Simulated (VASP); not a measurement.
A run of VASP 6.6.1 is set up as follows.

File INCAR:

```
SYSTEM = CmCuSi
PREC     = Accurate       ! precision mode
ENCUT    = 520            ! plane-wave cutoff, eV
EDIFF    = 1E-6           ! SCF threshold, eV
ISMEAR   = 0              ! smearing method
SIGMA    = 0.05           ! smearing width, eV
LREAL    = .FALSE.        ! projectors in reciprocal space
LASPH    = .TRUE.         ! aspherical terms in the spheres
NELM     = 150            ! most SCF steps
ALGO     = Normal         ! electronic algorithm
ISIF     = 2              ! what is computed and relaxed
LWAVE    = .FALSE.        ! write WAVECAR
LCHARG   = .FALSE.        ! write CHGCAR
ISPIN    = 2              ! spin polarisation
MAGMOM   = 7 0 0          ! initial moments
LORBIT   = 11             ! projections on sites
LMAXMIX  = 6              ! l up to which the mixer works
GGA      = PS             ! functional
NBANDS   = 28             ! bands
```

KPOINTS

```
regular mesh
0
G
  6 6 4
  0 0 0
```

The input POSCAR:

```
CmCuSi
1.0
    4.0701433609      0.0000000000      0.0000000000
   -2.0350716805      3.5248475477      0.0000000000
    0.0000000000      0.0000000000      4.3833693881
Cm Cu Si
1 1 1
Direct
    0.0000000000      0.0000000000      0.0000000000
    0.6666666667      0.3333333333      0.5000000000
    0.3333333333      0.6666666667      0.5000000000
```

Potentials or basis: VASP PAW PBE potentials, release 64 (Cm, Cu, Si).

Launch:

```bash
$ cat potpaw_PBE.64/Cm/POTCAR potpaw_PBE.64/Cu/POTCAR potpaw_PBE.64/Si/POTCAR > POTCAR
$ mpirun -np 1 vasp_std > vasp.out
```

Task: Estimate the net moment.

Result: -7.44 μB per cell.

Task: What does it give for the pressure?

Result: -7.6 GPa.

Stress tensor (GPa, compression positive):
```
-6.88  0.00  0.00
 0.00 -6.88  0.00
 0.00  0.00 -8.91
```

Caveat: the magnetic or orbital state may not be the lowest; the cell stands under tension; the PAW data sets were made with another functional, which shifts forces and pressure a little.

Timing: the PBEsol single point behind this (3 atoms in its input) took 3 min of wall time on one MPI rank of Intel Xeon 6975P-C (Granite Rapids). The host was shared with other jobs.
